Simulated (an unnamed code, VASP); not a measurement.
# One calculation of W3O4, two programs

```xyz
7
Lattice="4.2818 0.0000 0.0000 0.0000 4.2818 0.0000 0.0000 0.0000 4.2818" Properties=species:S:1:pos:R:3 pbc="T T T"
W     2.1409    2.1409    0.0000
W     0.0000    2.1409    2.1409
W     2.1409    0.0000    2.1409
O     2.1409    2.1409    2.1409
O     2.1409    0.0000    0.0000
O     0.0000    2.1409    0.0000
O     0.0000    0.0000    2.1409
```

Change from the starting cell: species swapped into the W3N4 type (Pm-3m, No. 221).

Alike in both runs: functional PBE; k mesh 4 × 4 × 4; occupations gaussian, width 0.1 eV; no spin polarisation.

The unnamed code relaxed the structure, and its values are those at the end. VASP's run is a single point on that final structure, the one shown.

```csv
,VASP,unnamed code
version,VASP 6.6.1,unnamed code
potentials or method,"VASP PAW PBE potentials, release 64 (W_sv, O_h)","scalar-relativistic, plane waves, PAW"
plane-wave cutoff (eV),1340,420
valence electrons in the cell,66,66
```

VASP gave:

| Property | Result |
| --- | --- |
| gap on the k mesh at the Fermi level (eV) | none |
| pressure (GPa) | 1.7 |

**Question.** Estimate the unnamed code's values.

**Answer.** gap on the k mesh at the Fermi level (eV): none; pressure (GPa): 0.2.

A gap of «none» marks a metal or a gap that the smearing closes.

The k mesh is coarse, so the values compare programs but aren't converged. Spin-orbit coupling is off throughout.

Cost of the runs:

- unnamed code: 10 s of wall time on 1 thread of an Arm Neoverse V1, started by `dft run input.yaml --threads 1 --pin off --max-ram 2048MiB --backend cpu --events-out ev --progress --plain --runs-dir out`.

Each run was timed once on a shared host, so it is rough. The unnamed code's time covers its whole relaxation, of 5 steps. The unnamed code was a development build. These times show the scale of the cost.
